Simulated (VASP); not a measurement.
# ZrSi15C15 (a cell with a defect) in VASP: a series of runs, part 3 of 3

VASP 6.6.1.

### Step 6. Single point, PBE

The input, INCAR:

```
PREC     = Accurate       # precision mode
ENCUT    = 520            # plane-wave cutoff, eV
EDIFF    = 1E-6           # SCF threshold, eV
ISMEAR   = -1             # smearing method
SIGMA    = 0.01           # smearing width, eV
LREAL    = Auto         
LASPH    = T              # aspherical terms in the spheres
NELM     = 120            # most SCF steps
ALGO     = Normal         # electronic algorithm
ISIF     = 2              # what is computed and relaxed
LWAVE    = F              # write WAVECAR
LCHARG   = F              # write CHGCAR
GGA      = PE             # functional
NELECT   = 130.0        
NBANDS   = 87             # bands
GGA_COMPAT= F
```

The input, KPOINTS:

```
regular mesh
0
Gamma
  1 1 1
```

The input, POSCAR:

```
ZrSi15C15
1.0
    6.1879230300      0.0000000600      0.0000000000
   -3.0939615600      5.3588985100      0.0000000000
    0.0000000000      0.0000000000     10.1287833600
Si Zr C
15 1 15
Direct
    0.3351141426      0.1700830830      0.9412003062
   -0.0013944311     -0.0034682500      0.7217742487
   -0.0002071308     -0.0011162742      0.1848980212
    0.3350446449      0.6693998726      0.9387276499
    0.1793967478      0.8265575437      0.4282698964
    0.0048623258      0.5087308511      0.6913732628
    0.0003210941      0.4945749570      0.1877900763
    0.8356419437      0.1700771060      0.9411993189
    0.6714472818      0.3422072570      0.4330873555
    0.5014103352      0.0021340150      0.6884618569
    0.5020780128      0.0034609668      0.1854248367
    0.8320795454      0.6634669314      0.9444341596
    0.6479203976      0.8266209843      0.4282819413
    0.5045782482      0.5087433480      0.6913747437
    0.4949612652      0.4945986503      0.1877935318
    0.1450964032      0.2894326116      0.4608184255
    0.3340990194      0.1706524164      0.7444065819
    0.1619312192      0.3231542801      0.2434752440
   -0.0003032071     -0.0012900039     -0.0044288636
    0.3367721650      0.6728406916      0.7472331800
    0.1680019982      0.8314516466      0.2430079618
   -0.0047891291      0.5160226481      0.5001381528
    0.0021887168      0.5014353220     -0.0014806319
    0.8372362582      0.1706464394      0.7444264264
    0.6678600127      0.3350440313      0.2463100366
    0.5075488830      0.0144553903      0.5000629217
    0.5025949874      0.0045188335     -0.0052750659
    0.8323504431      0.6639983839      0.7544959477
    0.6641696827      0.8314841104      0.2430097389
    0.5215459638      0.5160831024      0.5001309456
    0.4999397608      0.5014405414     -0.0014870493
```

Potentials or basis: VASP PAW PBE potentials, release 64 (Si, Zr_sv, C).

Launch:

```console
> cat potpaw_PBE.64/Si/POTCAR potpaw_PBE.64/Zr_sv/POTCAR potpaw_PBE.64/C/POTCAR > POTCAR
> mpirun -np 1 vasp_gam > vasp.out
```

OUTCAR:

```text
PREC = Accurate
   ENCUT = 520
   EDIFF = 1E-6
   ISMEAR = -1
   LREAL = Auto
   LASPH = T
   NELM = 120
   ISIF = 2
   GGA = PE
   NELECT = 130.0

 ion  position               nearest neighbor table
   1  0.335  0.170  0.941-  27 1.87  31 1.87  19 1.88  17 1.99   2 2.86  15 3.04  11 3.05   3 3.05
                            12 3.06   4 3.09   8 3.09   8 3.10   4 3.10  14 3.11  12 3.12  10 3.12
   2  0.999  0.997  0.722-  28 1.81  24 1.81  17 1.81   8 2.86   1 2.86  12 2.88  14 3.05   6 3.05
                            16 3.07  10 3.11  10 3.11
   3  1.000  0.999  0.185-  18 1.84  29 1.89  21 1.89  19 1.92  12 3.03   1 3.05   8 3.05   7 3.07
                            15 3.07  11 3.09  11 3.09  13 3.10   5 3.10  15 3.12   7 3.12  16 3.20
   4  0.335  0.669  0.939-  27 1.88  31 1.88  23 1.88  20 1.94   6 3.07  14 3.07  11 3.07   1 3.09
                             8 3.09  12 3.09  12 3.09   7 3.10  15 3.10   8 3.10   1 3.10  10 3.10
   5  0.179  0.827  0.428-  22 1.83  21 1.88  26 1.91  13 2.90  16 2.99  11 3.01   7 3.02   9 3.07
                             3 3.10   9 3.12  16 3.24
   6  0.005  0.509  0.691-  20 1.87  28 1.87  24 1.89  22 1.94  16 3.04   2 3.05  10 3.06   4 3.07
                            14 3.09  14 3.10  12 3.11   8 3.11  10 3.13
   7  0.000  0.495  0.188-  18 1.87  25 1.88  21 1.89  23 1.92   5 3.02   8 3.04   9 3.05  12 3.06
                            15 3.06  11 3.06   3 3.07   4 3.10   3 3.12  15 3.13  11 3.13  16 3.35
   8  0.836  0.170  0.941-  27 1.87  23 1.87  19 1.88  24 1.99   2 2.86   7 3.04  11 3.05   3 3.05
                            12 3.06   4 3.09   1 3.09   1 3.10   4 3.10   6 3.11  12 3.12  10 3.12
   9  0.671  0.342  0.433-  22 1.86  30 1.86  26 1.88  25 1.89  15 3.05   7 3.05   5 3.07  13 3.07
                            11 3.10  16 3.12  16 3.12  13 3.12   5 3.12
  10  0.501  0.002  0.688-  20 1.86  17 1.89  24 1.89  26 1.91  14 3.06   6 3.06   4 3.10   2 3.11
                             2 3.11   8 3.12   1 3.12   6 3.13  14 3.13
  11  0.502  0.003  0.185-  25 1.88  29 1.88  21 1.88  27 1.93   5 3.01  13 3.01   8 3.05   1 3.05
                             7 3.06  15 3.06   4 3.07   3 3.09   3 3.09   9 3.10  15 3.13   7 3.13
  12  0.832  0.663  0.944-  31 1.86  23 1.86  19 1.87  28 1.92   2 2.88   3 3.03  15 3.06   7 3.06
                             8 3.06   1 3.06   4 3.09   4 3.09  14 3.11   6 3.11   1 3.12   8 3.12
  13  0.648  0.827  0.428-  30 1.83  29 1.88  26 1.91   5 2.90  16 2.99  11 3.01  15 3.02   9 3.07
                             3 3.10   9 3.12  16 3.24
  14  0.505  0.509  0.691-  20 1.87  28 1.87  17 1.89  30 1.94  16 3.04   2 3.05  10 3.06   4 3.07
                             6 3.09   6 3.10  12 3.11   1 3.11  10 3.13
  15  0.495  0.495  0.188-  18 1.87  25 1.88  29 1.89  31 1.92  13 3.02   1 3.04   9 3.05  12 3.06
                             7 3.06  11 3.06   3 3.07   4 3.10   3 3.12  11 3.13   7 3.13  16 3.35
  16  0.145  0.289  0.461-  30 2.07  22 2.07  18 2.21  13 2.99   5 2.99  14 3.04   6 3.04   2 3.07
                             9 3.12   9 3.12   3 3.20   5 3.24  13 3.24  15 3.35   7 3.35
  17  0.334  0.171  0.744-   2 1.81  10 1.89  14 1.89   1 1.99
  18  0.162  0.323  0.243-   3 1.84  15 1.87   7 1.87  16 2.21
  19  1.000  0.999  0.996-  12 1.87   1 1.88   8 1.88   3 1.92
  20  0.337  0.673  0.747-  10 1.86  14 1.87   6 1.87   4 1.94
  21  0.168  0.831  0.243-   5 1.88  11 1.88   7 1.89   3 1.89
  22  0.995  0.516  0.500-   5 1.83   9 1.86   6 1.94  16 2.07
  23  0.002  0.501  0.999-  12 1.86   8 1.87   4 1.88   7 1.92
  24  0.837  0.171  0.744-   2 1.81  10 1.89   6 1.89   8 1.99
  25  0.668  0.335  0.246-  15 1.88   7 1.88  11 1.88   9 1.89
  26  0.508  0.014  0.500-   9 1.88   5 1.91  13 1.91  10 1.91
  27  0.503  0.005  0.995-   1 1.87   8 1.87   4 1.88  11 1.93
  28  0.832  0.664  0.754-   2 1.81  14 1.87   6 1.87  12 1.92
  29  0.664  0.831  0.243-  13 1.88  11 1.88  15 1.89   3 1.89
  30  0.522  0.516  0.500-  13 1.83   9 1.86  14 1.94  16 2.07
  31  0.500  0.501  0.999-  12 1.86   1 1.87   4 1.88  15 1.92

  LATTYP: Found a hexagonal cell.
 ALAT       =     6.1879230300
 C/A-ratio  =     1.6368631786

[... 156 lines left out ...]
 SYSTEM =  unknown system
   PREC   = accura    normal or accurate (medium, high low for compatibility)
   ISTART =      0    job   : 0-new  1-cont  2-samecut
   ICHARG =      2    charge: 1-file 2-atom 10-const
   ISPIN  =      1    spin polarized calculation?
   LNONCOLLINEAR =      F non collinear calculations
   LSORBIT =      F    spin-orbit coupling
   LASPH  =      T    aspherical Exc in radial PAW
   ENCUT  =  520.0 eV  38.22 Ry    6.18 a.u.  11.51 11.51 18.83*2*pi/ulx,y,z
   NELM   =    120;   NELMIN=  2; NELMDL= -5     # of ELM steps
   EDIFF  = 0.1E-05   stopping-criterion for ELM
   LREAL  =      T    real-space projection
   EDIFFG = 0.1E-04   stopping-criterion for IOM
   NSW    =      0    number of steps for IOM
   IBRION =     -1    ionic relax: 0-MD 1-quasi-New 2-CG
   NFREE  =      0    steps in history (QN), initial steepest desc. (CG)
   ISIF   =      2    stress and relaxation
   ISYM   =      2    0-nonsym 1-usesym 2-fastsym
   POTIM  = 0.5000    time-step for ionic-motion
   TEBEG  =    0.0;   TEEND  =   0.0 temperature during run
   PSTRESS=    0.0 pullay stress
   NELECT =     130.0000    total number of electrons
   NUPDOWN=      -1.0000    fix difference up-down
   EMIN   =  10.00;   EMAX   =-10.00  energy-range for DOS
   EFERMI =   0.00;   METHOD = LEGACY
   ISMEAR =    -1;   SIGMA  =   0.01  broadening in eV -4-tet -1-fermi 0-gaus
   EFERMI_NEDOS =   21; number of points for ismear=-14 and -15
   IALGO  =     38    algorithm
   IMIX   =      4    mixing-type and parameters
     AMIX     =   0.40;   BMIX     =  1.00
     AMIX_MAG =   1.60;   BMIX_MAG =  1.00
  volume/ion in A,a.u.               =      10.83        73.12
  Fermi-wavevector in a.u.,A,eV,Ry     =   1.193063  2.254562 19.366523  1.423399
  Thomas-Fermi vector in A             =   2.329086
   LORBIT       =      0    0 simple, 1 ext, 2 COOP (PROOUT), +10 PAW based schemes
   GGA     = PE    functional components
   LHFCALC =     F    Hartree Fock is set to
   AEXX    =    0.0000 exact exchange contribution
   IVDW    =     0    specifies the selected vdW correction
   LEPSILON=     F    determine dielectric tensor
   LRPA    =     F    only Hartree local field effects (RPA)
 non-spin polarized calculation
  energy-cutoff  :      520.00
  volume of cell :      335.88
 maximum number of plane-waves:      4519
 NGX is ok and might be reduce to    48
   NGX = 23   NGY = 23   NGZ = 37

 number of electron     130.0000001 magnetization

 Free energy of the ion-electron system (eV)
  ---------------------------------------------------
  ext. energy  EPLUGINS =         0.00000000
  ---------------------------------------------------
  free energy    TOTEN  =      -233.96630666 eV

  energy without entropy =     -233.96630666  energy(sigma->0) =     -233.96630666

 E-fermi :   8.3910     XC(G=0): -11.1693

 val. band max:        8.1101565382   @ k =   0.0000   0.0000   0.0000
 cond. band min:       9.7226407678   @ k =   0.0000   0.0000   0.0000
 fundamental gap:      1.6124842295
 Fermi energy:         8.3909731770

 k-point     1 :       0.0000    0.0000    0.0000
  band No.  band energies     occupation
      1     -39.8605      2.00000
      2     -18.0863      2.00000
      3     -18.0753      2.00000
      4     -18.0233      2.00000
      5      -7.0311      2.00000
      6      -5.9340      2.00000
[... 69 lines left out ...]
     76      12.2718      0.00000
     77      12.3789      0.00000
 [bands above 77 left out]

------------------------ aborting loop because EDIFF is reached ----------------------------------------

  FORCE on cell =-STRESS in cart. coord.  units (eV):
  Direction    XX          YY          ZZ          XY          YZ          ZX
  --------------------------------------------------------------------------------------
  -------------------------------------------------------------------------------------
  Total       -3.3737472      6.2109637    -31.4363814      0.0005246      1.5767484     -0.0032424
  in kB      -16.0933108     29.6272848   -149.9565402      0.0025026      7.5213408     -0.0154666
  external PRESSURE =     -45.4741887 kB  Pullay stress =       0.0000000 kB

 VOLUME and BASIS-vectors are now :
 -----------------------------------------------------------------------------
  energy-cutoff  :      520.00
  volume of cell :      335.88
      direct lattice vectors                 reciprocal lattice vectors
     6.187923030  0.000000060  0.000000000     0.161605112  0.093302757  0.000000000
    -3.093961560  5.358898510  0.000000000    -0.000000002  0.186605511  0.000000000
     0.000000000  0.000000000 10.128783360     0.000000000  0.000000000  0.098728541

 POSITION                                       TOTAL-FORCE (eV/Angst)
 -----------------------------------------------------------------------------------
      1.54743      0.91146      9.53321        -0.000319     -0.006462      0.006295
      3.09606      5.34031      7.31069         0.001199      0.003092      0.000662
      3.09613      5.35292      1.87279         0.000492     -0.003399      0.000412
      0.00213      3.58725      9.50817        -0.000387      0.003578      0.003055
     -1.44724      4.42944      4.33785         0.005915     -0.005122      0.002298
     -1.54391      2.72624      7.00277        -0.000703     -0.001140      0.001085
[... 23 lines left out ...]
      1.63055      2.76564      5.06572         0.017335      0.025811      0.009581
      1.54215      2.68717     10.11372         0.009281     -0.006378      0.002043
 -----------------------------------------------------------------------------------
    total drift:                               -0.020217      0.016949      0.023109

  FREE ENERGIE OF THE ION-ELECTRON SYSTEM (eV)
  ---------------------------------------------------
  free  energy   TOTEN  =      -233.9663066567 eV

  energy  without entropy=     -233.9663066567  energy(sigma->0) =     -233.96630666
```

Run time: 2.6 min. Hardware: 1 thread of Intel Xeon 8259CL, shared host; peak memory 0.41 GiB.

What came out:

| Item | Value |
| --- | --- |
| Free energy | -233.9663 eV |
| Largest force | 0.035 eV/Å |

Forces on the atoms (eV/Å):
```
Si   0.000 -0.006  0.006
Si   0.001  0.003  0.001
Si   0.000 -0.003  0.000
Si   0.000  0.004  0.003
Si   0.006 -0.005  0.002
Si  -0.001 -0.001  0.001
Si  -0.004  0.003  0.006
Si   0.003 -0.007  0.006
Si   0.001 -0.002  0.012
Si   0.000 -0.003  0.005
Si   0.000 -0.003  0.005
Si   0.001  0.002  0.003
Si  -0.006 -0.005  0.001
Si   0.000 -0.001  0.000
Si   0.006  0.001  0.006
Zr   0.000 -0.035 -0.004
C    0.007  0.003  0.000
C   -0.004  0.005 -0.012
C   -0.001 -0.003  0.014
C    0.000 -0.009 -0.003
C   -0.004  0.002 -0.022
C   -0.018  0.024  0.008
C   -0.013 -0.004 -0.001
C   -0.006  0.002 -0.001
C   -0.002 -0.003  0.001
C    0.003  0.016 -0.007
C   -0.001  0.003  0.001
C   -0.001  0.003 -0.022
C    0.005  0.001 -0.022
C    0.017  0.026  0.010
C    0.009 -0.006  0.002
```

Levels at points of the mesh, in eV from the Fermi level:
| k point | band 62 | band 63 | band 64 | band 65 | band 66 | band 67 | band 68 | band 69 |
| --- | --- | --- | --- | --- | --- | --- | --- | --- |
| (0.00, 0.00, 0.00) | -0.80 | -0.52 | -0.35 | -0.28 | 1.33 | 1.58 | 1.80 | 1.84 |

Caveat: the k points lie up to 1.17 Å⁻¹ apart; the cell carries a net charge on a neutralising background, which shifts energy and pressure; the cell is charged against a uniform background, so pressure and absolute levels hang on convention.
